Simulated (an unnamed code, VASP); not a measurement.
Two plane-wave programs on Si

```
Si
1.0
     2.46572    0.00000    0.00000
     0.00000    2.46572    0.00000
     0.00000    0.00000    2.46572
Si
1
Direct
  0.00000 0.00000 0.00000
```

Alike in both runs: task single point; functional LDA; k mesh 14 × 14 × 14; occupations fermi-dirac, width 0.1 eV; no spin polarisation.

|  | VASP | unnamed code |
| --- | --- | --- |
| version | VASP 6.6.1 | unnamed code |
| potentials or method | VASP PAW LDA potentials, release 64 (Si), cutoff 520 eV | plane waves (420 eV) with PAW, scalar-relativistic |
| valence electrons in the cell | 4 | 4 |

|  | VASP | unnamed code | unnamed code less VASP |
| --- | --- | --- | --- |
| pressure (GPa) | 5.5 | 5.4 | -0.10 |

LDA's correlation is that of Perdew and Zunger in VASP and of Perdew and Wang (1992) in the unnamed code.
